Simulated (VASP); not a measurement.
Here is a VASP 6.6.1 calculation.

POSCAR

```
CuI
1.0
    0.0000000000      3.0103295172      3.0103295172
    3.0103295172      0.0000000000      3.0103295172
    3.0103295172      3.0103295172      0.0000000000
Cu I
1 1
Direct
    0.0000000000      0.0000000000      0.0000000000
    0.2500000000      0.2500000000      0.2500000000
```

The input INCAR.step1:

```
SYSTEM = CuI
PREC = Accurate ; ENCUT = 660
ISMEAR = 0 ; SIGMA = 0.02
LREAL = .False. ; LASPH = .True.
NELM = 120 ; NBANDS = 16
GGA = PE ; ALGO = Normal
EDIFF = 1E-5 ; LWAVE = .True.
LCHARG = .False. ; GGA_COMPAT = .False.
```

File INCAR.step2:

```
SYSTEM = CuI
PREC = Accurate ; ENCUT = 660
EDIFF = 1E-6 ; ISMEAR = 0
SIGMA = 0.02 ; LREAL = .False.
LASPH = .True. ; NELM = 120
ALGO = Normal ; ISIF = 2
LWAVE = .False. ; LCHARG = .True.
METAGGA = R2SCAN ; LMIXTAU = .True.
LELF = .True. ; LVHAR = .True.
NBANDS = 16 ; ISTART = 1
GGA_COMPAT = .False.
```

KPOINTS

```
Automatic mesh
0
Gamma
  8 8 8
  0 0 0
```

Potentials or basis: VASP PAW PBE potentials, release 64 (Cu, I).

Run with:

```bash
$ cat potpaw_PBE.64/Cu/POTCAR potpaw_PBE.64/I/POTCAR > POTCAR
$ cp INCAR.step1 INCAR
$ mpirun -np 1 vasp_std > vasp.out
$ cp INCAR.step2 INCAR
$ mpirun -np 1 vasp_std > vasp.out
```

(1) Predict the band gap on the k mesh.

(2) Predict the pressure.

## Answers

(1) 1.68 eV.

(2) 0.0 GPa.

Caveat: the PAW data sets were made with another functional, which shifts forces and pressure a little; spin-orbit coupling is left out, which moves the levels of the heavy elements.

Run time: the r2SCAN single point behind this (2 atoms in its input) needed 1.8 min of wall time on one MPI rank of Intel Xeon (Emerald Rapids). The host was shared with other jobs.
